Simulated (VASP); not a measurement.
# OsO3 (R3c) in VASP: single point with r2SCAN

Aim: the single point of OsO3 with r2SCAN.

Everything below comes from runs of VASP 6.6.1. Logs are shortened: lines on timing, memory, paths and dates and some standing lists are left out, and cuts for length are marked.

**1. The cell of the first run**

Symmetry: R3c, No. 161, trigonal system. The conventional cell has a = 4.608 Å, b = 4.608 Å, c = 12.778 Å, α = 90.00°, β = 90.00°, γ = 120.00°. Os (site symmetry 3) has 6 O at 1.84 to 1.88 Å within 2.4 Å. O (site symmetry 1) has 2 Os at 1.84 to 1.88 Å within 2.4 Å.

**2. Single point, r2SCAN**

Contents of POSCAR:

```
OsO3
1.0
    2.1376889248     -4.0820826666      0.0000003345
    0.0000000000      2.6007692673     -3.8038286048
    2.8841563541      4.1111331864      0.0198622059
Os O
2 6
Direct
    0.0916789792      0.9083210208      0.2750369375
    0.5916789792      0.4083210208      0.7750369375
    0.3344768138     -0.0016475574      0.0133210208
    0.0016475574      0.3228033503      0.0133210208
    0.6771966497      0.6655231862      0.0133210208
    0.1771966497      0.4983524426      0.5133210208
    0.8344768138      0.8228033503      0.5133210208
    0.5016475574      0.1655231862      0.5133210208
```

Contents of INCAR.step1:

```
SYSTEM = OsO3
PREC     = Accurate       ! precision mode
ENCUT    = 520            ! plane-wave cutoff, eV
ISMEAR   = 1              ! smearing method
SIGMA    = 0.0126         ! smearing width, eV
LREAL    = .False.        ! projectors in reciprocal space
LASPH    = .True.         ! aspherical terms in the spheres
NELM     = 100            ! most SCF steps
NBANDS   = 36             ! bands
GGA      = PE             ! functional
ALGO     = Normal         ! electronic algorithm
EDIFF    = 1E-4           ! SCF threshold, eV
LWAVE    = .True.         ! write WAVECAR
LCHARG   = .False.        ! write CHGCAR
```

Contents of INCAR.step2:

```
SYSTEM = OsO3
PREC     = Accurate       ! precision mode
ENCUT    = 520            ! plane-wave cutoff, eV
EDIFF    = 1E-6           ! SCF threshold, eV
ISMEAR   = 1              ! smearing method
SIGMA    = 0.0126         ! smearing width, eV
LREAL    = .False.        ! projectors in reciprocal space
LASPH    = .True.         ! aspherical terms in the spheres
NELM     = 100            ! most SCF steps
ALGO     = Normal         ! electronic algorithm
ISIF     = 2              ! what is computed and relaxed
LWAVE    = .False.        ! write WAVECAR
LCHARG   = .False.        ! write CHGCAR
METAGGA  = R2SCAN         ! meta-GGA
LMIXTAU  = .True.       
NBANDS   = 36             ! bands
ISTART   = 1
```

Contents of KPOINTS:

```
Automatic mesh
0
Gamma
  5 5 5
  0 0 0
```

Potentials or basis: VASP PAW PBE potentials, release 64 (Os, O).

Command:

```sh
$ cat potpaw_PBE.64/Os/POTCAR potpaw_PBE.64/O/POTCAR > POTCAR
$ cp INCAR.step1 INCAR
$ mpirun -np 1 vasp_std > vasp.out
$ cp INCAR.step2 INCAR
$ mpirun -np 1 vasp_std > vasp.out
```

OUTCAR:

```text
SYSTEM = OsO3
   PREC = Accurate
   ENCUT = 520
   EDIFF = 1E-6
   ISMEAR = 1
   LREAL = .False.
   LASPH = .True.
   NELM = 100
   ISIF = 2
   METAGGA = R2SCAN
   ISTART = 1

 ion  position               nearest neighbor table
   1  0.092  0.908  0.275-   8 1.84   7 1.84   6 1.84   5 1.88   3 1.88   4 1.88
   2  0.592  0.408  0.775-   5 1.84   4 1.84   3 1.84   8 1.88   6 1.88   7 1.88
   3  0.334  0.998  0.013-   2 1.84   1 1.88
   4  0.002  0.323  0.013-   2 1.84   1 1.88
   5  0.677  0.666  0.013-   2 1.84   1 1.88
   6  0.177  0.498  0.513-   1 1.84   2 1.88
   7  0.834  0.823  0.513-   1 1.84   2 1.88
   8  0.502  0.166  0.513-   1 1.84   2 1.88

  LATTYP: Found a trigonal (rhomboedric) cell.
 ALAT       =     5.0219685840
 COS(alpha) =     0.5790449840

  Lattice vectors:

 A1 = (   2.8841563541,   1.5103639191,   3.8236908107)
 A2 = (   5.0218452789,   0.0290505198,   0.0198625404)
 A3 = (   2.8841563541,   4.1111331864,   0.0198622059)

Analysis of symmetry for initial positions (statically):
=====================================================================
 Subroutine PRICEL returns:
 Original cell was already a primitive cell.

 Routine SETGRP: Setting up the symmetry group for a
 trigonal (rhombohedral) supercell.

 Subroutine GETGRP returns: Found  6 space group operations
 (whereof  3 operations were pure point group operations)
 out of a pool of 12 trial point group operations.

The static configuration has the point symmetry C_3 .
 The point group associated with its full space group is C_3v.

Analysis of symmetry for dynamics (positions and initial velocities):
=====================================================================
 Subroutine PRICEL returns:
 Original cell was already a primitive cell.

 Routine SETGRP: Setting up the symmetry group for a
 trigonal (rhombohedral) supercell.

 Subroutine GETGRP returns: Found  6 space group operations
 (whereof  3 operations were pure point group operations)
 out of a pool of 12 trial point group operations.

The dynamic configuration has the point symmetry C_3 .
 The point group associated with its full space group is C_3v.

 Subroutine INISYM returns: Found  6 space group operations
 (whereof  3 operations are pure point group operations),
 and found     1 'primitive' translations

----------------------------------------------------------------------------------------

                                     Primitive cell

  volume of cell :      78.3236

  direct lattice vectors                    reciprocal lattice vectors
     2.137688925 -4.082082667  0.000000334     0.200319066 -0.140070702 -0.095769714
     0.000000000  2.600769267 -3.803828605     0.001035200  0.000542088 -0.262522384
     2.884156354  4.111133186  0.019862206     0.198248666  0.103818084  0.070982926

  length of vectors
     4.607940195  4.607940195  5.021968584     0.262524985  0.262524985  0.234775007

  position of ions in fractional coordinates (direct lattice)
     0.091678979  0.908321021  0.275036937
     0.591678979  0.408321021  0.775036937
     0.334476814  0.998352443  0.013321021
     0.001647557  0.322803350  0.013321021
     0.677196650  0.665523186  0.013321021
     0.177196650  0.498352443  0.513321021
     0.834476814  0.822803350  0.513321021
     0.501647557  0.165523186  0.513321021

  ion indices of the primitive-cell ions
   primitive index   ion index
                 1           1
                 2           2
                 3           3
                 4           4
                 5           5
                 6           6
                 7           7
                 8           8

----------------------------------------------------------------------------------------

 KPOINTS: Automatic mesh

Automatic generation of k-mesh.
 Grid dimensions read from file:
 generate k-points for:    5    5    5

 Generating k-lattice:

  Cartesian coordinates                     Fractional coordinates (reciprocal lattice)
     0.040063813 -0.028014140 -0.019153943     0.200000000  0.000000000  0.000000000
     0.000207040  0.000108418 -0.052504477    -0.000000000  0.200000000  0.000000000
     0.039649733  0.020763617  0.014196585    -0.000000000  0.000000000  0.200000000

  Length of vectors
     0.052504997  0.052504997  0.046955001

  Shift w.r.t. Gamma in fractional coordinates (k-lattice)
     0.000000000  0.000000000  0.000000000

 Subroutine IBZKPT returns following result:
 ===========================================

 Found     19 irreducible k-points:

 Following reciprocal coordinates:
            Coordinates               Weight
  0.000000  0.000000  0.000000      1.000000
  0.200000 -0.000000 -0.000000      6.000000
  0.400000 -0.000000 -0.000000      6.000000
  0.200000  0.200000 -0.000000      6.000000
  0.400000  0.200000 -0.000000     12.000000
 -0.400000  0.200000  0.000000     12.000000
[... 11 lines left out ...]
  0.000000  0.000000  0.400000      2.000000
  0.200000 -0.000000  0.400000      6.000000
   k-points           NKPTS =     19   k-points in BZ     NKDIM =     19   number of bands    NBANDS=     36
   number of dos      NEDOS =    301   number of ions     NIONS =      8
   total plane-waves  NPLWV =  51840
   dimension x,y,z NGX =    36 NGY =   36 NGZ =   40
   dimension x,y,z NGXF=    72 NGYF=   72 NGZF=   80
   ions per type =               2   6
   NGX,Y,Z   is equivalent  to a cutoff of  12.99, 12.99, 13.24 a.u.
   NGXF,Y,Z  is equivalent  to a cutoff of  25.98, 25.98, 26.48 a.u.
 SYSTEM =  OsO3
   PREC   = accura    normal or accurate (medium, high low for compatibility)
   ISTART =      1    job   : 0-new  1-cont  2-samecut
   ICHARG =      0    charge: 1-file 2-atom 10-const
   ISPIN  =      1    spin polarized calculation?
   LNONCOLLINEAR =      F non collinear calculations
   LSORBIT =      F    spin-orbit coupling
   LASPH  =      T    aspherical Exc in radial PAW
   ENCUT  =  520.0 eV  38.22 Ry    6.18 a.u.   8.57  8.57  9.34*2*pi/ulx,y,z
   NELM   =    100;   NELMIN=  2; NELMDL=  0     # of ELM steps
   EDIFF  = 0.1E-05   stopping-criterion for ELM
   LREAL  =      F    real-space projection
   EDIFFG = 0.1E-04   stopping-criterion for IOM
   NSW    =      0    number of steps for IOM
   IBRION =     -1    ionic relax: 0-MD 1-quasi-New 2-CG
   NFREE  =      0    steps in history (QN), initial steepest desc. (CG)
   ISIF   =      2    stress and relaxation
   ISYM   =      2    0-nonsym 1-usesym 2-fastsym
   POTIM  = 0.5000    time-step for ionic-motion
   TEBEG  =    0.0;   TEEND  =   0.0 temperature during run
   PSTRESS=    0.0 pullay stress
   NELECT =      52.0000    total number of electrons
   NUPDOWN=      -1.0000    fix difference up-down
   EMIN   =  10.00;   EMAX   =-10.00  energy-range for DOS
   EFERMI =   0.00;   METHOD = LEGACY
   ISMEAR =     1;   SIGMA  =   0.01  broadening in eV -4-tet -1-fermi 0-gaus
   EFERMI_NEDOS =   21; number of points for ismear=-14 and -15
   IALGO  =     38    algorithm
   IMIX   =      4    mixing-type and parameters
     AMIX     =   0.40;   BMIX     =  1.00
     AMIX_MAG =   1.60;   BMIX_MAG =  1.00
  volume/ion in A,a.u.               =       9.79        66.07
  Fermi-wavevector in a.u.,A,eV,Ry     =   1.428165  2.698841 27.751205  2.039656
  Thomas-Fermi vector in A             =   2.548256
   LORBIT       =      0    0 simple, 1 ext, 2 COOP (PROOUT), +10 PAW based schemes
   METAGGA = R2SCAN    functional components
   LHFCALC =     F    Hartree Fock is set to
   AEXX    =    0.0000 exact exchange contribution
   IVDW    =     0    specifies the selected vdW correction
   LEPSILON=     F    determine dielectric tensor
   LRPA    =     F    only Hartree local field effects (RPA)
 non-spin polarized calculation
 Methfessel and Paxton  Order N= 1 SIGMA  =   0.01
  energy-cutoff  :      520.00
  volume of cell :       78.32
 maximum number of plane-waves:      2139
 NGX is ok and might be reduce to    36
   NGX = 17   NGY = 17   NGZ = 19

 number of electron      51.9999998 magnetization

 Free energy of the ion-electron system (eV)
  ---------------------------------------------------
  ext. energy  EPLUGINS =         0.00000000
  ---------------------------------------------------
  free energy    TOTEN  =      -148.50309342 eV

  energy without entropy =     -148.50293851  energy(sigma->0) =     -148.50304179

 E-fermi :   4.7811     XC(G=0): -12.8064

 val. band max:        4.7735303979   @ k =  -0.4000   0.4000   0.0000
 cond. band min:       4.7850495459   @ k =   0.4000   0.4000  -0.0000
 fundamental gap:      0.0115191479
 Fermi energy:         4.7810829318

 k-point     1 :       0.0000    0.0000    0.0000
  band No.  band energies     occupation
      1     -17.4995      2.00000
      2     -16.1969      2.00000
      3     -16.1969      2.00000
      4     -14.7662      2.00000
      5     -14.4728      2.00000
      6     -14.4728      2.00000
[... 28 lines left out ...]
     35      13.3540      0.00000
     36      16.7098      0.00000

 k-point     2 :       0.2000   -0.0000   -0.0000
  band No.  band energies     occupation
      1     -17.2477      2.00000
      2     -16.1194      2.00000
      3     -16.0686      2.00000
      4     -14.9117      2.00000
      5     -14.7698      2.00000
      6     -14.7176      2.00000
[... 28 lines left out ...]
     35      13.9324      0.00000
     36      17.4973      0.00000

 k-point     3 :       0.4000   -0.0000   -0.0000
  band No.  band energies     occupation
      1     -16.5761      2.00000
      2     -15.9594      2.00000
      3     -15.7252      2.00000
      4     -15.4443      2.00000
      5     -15.2618      2.00000
      6     -15.2289      2.00000
[... 28 lines left out ...]
     35      15.7917      0.00000
     36      17.4982      0.00000

 k-point     4 :       0.2000    0.2000   -0.0000
  band No.  band energies     occupation
      1     -16.8867      2.00000
      2     -16.0750      2.00000
      3     -15.7939      2.00000
      4     -15.3087      2.00000
      5     -15.2294      2.00000
      6     -14.7317      2.00000
[... 28 lines left out ...]
     35      15.0541      0.00000
     36      17.8034      0.00000

 k-point     5 :       0.4000    0.2000   -0.0000
  band No.  band energies     occupation
      1     -16.3359      2.00000
      2     -16.1242      2.00000
      3     -15.7766      2.00000
      4     -15.5753      2.00000
      5     -15.3059      2.00000
      6     -15.0415      2.00000
[... 460 lines left out ...]
 k-point    17 :       0.2000   -0.2000    0.2000
  band No.  band energies     occupation
      1     -16.8485      2.00000
      2     -16.0290      2.00000
      3     -15.7894      2.00000
      4     -15.5382      2.00000
      5     -14.9893      2.00000
      6     -14.8777      2.00000
[... 28 lines left out ...]
     35      15.3332      0.00000
     36      17.2803      0.00000

 k-point    18 :       0.0000    0.0000    0.4000
  band No.  band energies     occupation
      1     -16.6997      2.00000
      2     -15.8771      2.00000
      3     -15.6795      2.00000
      4     -15.6795      2.00000
      5     -15.1564      2.00000
      6     -15.1564      2.00000
[... 28 lines left out ...]
     35      15.1797      0.00000
     36      16.4906      0.00000

 k-point    19 :       0.2000   -0.0000    0.4000
  band No.  band energies     occupation
      1     -16.4553      2.00000
      2     -16.2194      2.00000
      3     -15.6444      2.00000
      4     -15.4600      2.00000
      5     -15.3676      2.00000
      6     -15.0565      2.00000
[... 28 lines left out ...]
     35      16.2555      0.00000
     36      16.6757      0.00000

------------------------ aborting loop because EDIFF is reached ----------------------------------------

  FORCE on cell =-STRESS in cart. coord.  units (eV):
  Direction    XX          YY          ZZ          XY          YZ          ZX
  --------------------------------------------------------------------------------------
  -------------------------------------------------------------------------------------
  Total       12.2144061     12.3114576     12.3309862     -0.0700278     -0.0250734     -0.0478797
  in kB      249.8564121    251.8416871    252.2411607     -1.4324793     -0.5128992     -0.9794206
  external PRESSURE =     251.3130867 kB  Pullay stress =       0.0000000 kB

 VOLUME and BASIS-vectors are now :
 -----------------------------------------------------------------------------
  energy-cutoff  :      520.00
  volume of cell :       78.32
      direct lattice vectors                 reciprocal lattice vectors
     2.137688925 -4.082082667  0.000000334     0.200319066 -0.140070702 -0.095769714
     0.000000000  2.600769267 -3.803828605     0.001035200  0.000542088 -0.262522384
     2.884156354  4.111133186  0.019862206     0.198248666  0.103818084  0.070982926

 POSITION                                       TOTAL-FORCE (eV/Angst)
 -----------------------------------------------------------------------------------
      0.98923      3.11881     -3.44963         0.065536      0.034320      0.023465
      3.50015      1.83295     -1.53779         0.065536      0.034320      0.023465
      0.75343      1.28589     -3.79730        -0.035142     -0.162935      0.250888
      0.04194      0.88758     -1.22762         0.123545     -0.128366     -0.242871
      1.48606     -0.97874     -2.53127        -0.153939      0.256981     -0.031482
      1.85929      2.68310     -1.88545        -0.153939      0.063917      0.250888
      3.26435      0.84385     -3.11961        -0.035142      0.174660     -0.242871
      2.55286      0.49305     -0.61943         0.123545     -0.272897     -0.031482
 -----------------------------------------------------------------------------------
    total drift:                                0.000481      0.000298      0.000155

  FREE ENERGIE OF THE ION-ELECTRON SYSTEM (eV)
  ---------------------------------------------------
  free  energy   TOTEN  =      -148.5030934249 eV

  energy  without entropy=     -148.5029385128  energy(sigma->0) =     -148.50304179
```

Run time: 5.4 min. Hardware: 1 thread of AMD EPYC 7R43 (Zen 3), shared host; peak memory 0.2 GiB.

Results:

| Quantity | Value |
| --- | --- |
| Free energy | -148.5031 eV |
| Pressure | 25.1 GPa |
| Largest force | 0.301 eV/Å |
| Band gap on the k mesh | zero (bands 26 and 27 overlap by 1.97 eV) |

Forces in eV/Å, atoms in the order of the input:
```
Os   0.066  0.034  0.023
Os   0.066  0.034  0.023
O   -0.035 -0.163  0.251
O    0.124 -0.128 -0.243
O   -0.154  0.257 -0.031
O   -0.154  0.064  0.251
O   -0.035  0.175 -0.243
O    0.124 -0.273 -0.031
```

Caveat: the cell stands under pressure; the PAW data sets were made with another functional, which shifts forces and pressure a little; spin-orbit coupling is left out, which moves the levels of the heavy elements.
